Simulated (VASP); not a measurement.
A run of VASP 6.6.1 is set up as follows.

The input INCAR:

```
PREC = Accurate
ENCUT = 410
EDIFF = 1E-6
ISMEAR = 1
SIGMA = 0.05
LREAL = False
LASPH = True
NELM = 120
ALGO = Normal
ISIF = 2
LWAVE = False
LCHARG = False
GGA = PS
NBANDS = 31
GGA_COMPAT = False
```

The input KPOINTS:

```
Automatic mesh
0
Gamma
  4 4 2
```

The input POSCAR:

```
SiGe3
1.0
    2.7163950000      2.7163950000      0.0000000000
   -2.7163950000      2.7163950000      0.0000000000
    0.0000000000      0.0000000000      5.7514680000
Si Ge
1 3
Direct
    0.9990810000      0.9977850000      0.0021310000
    0.5083070000      0.0007600000      0.2339700000
    0.0033670000      0.4958410000      0.7408800000
    0.5103230000      0.4952070000      0.4914480000
```

Potentials or basis: VASP PAW PBE potentials, release 64 (Si, Ge_d).

Command:

```sh
$ cat potpaw_PBE.64/Si/POTCAR potpaw_PBE.64/Ge_d/POTCAR > POTCAR
$ mpirun -np 1 vasp_std > vasp.out
```

(1) Estimate the pressure.

(2) What does it give for the largest force?

(3) Predict the band gap on the k mesh.

## Answers

(1) 3.2 GPa.

(2) 1.101 eV/Å.

(3) zero (bands 23 and 24 overlap by 0.28 eV).

Caveat: the k points lie up to 0.55 Å⁻¹ apart; semilocal functionals underestimate gaps, and a narrow one can read as zero; the PAW data sets were made with another functional, which shifts forces and pressure a little.

Cost: the PBEsol single point behind this (4 atoms in its input) took 34 s on one MPI rank of Intel Xeon 8481C. The host was shared with other jobs.
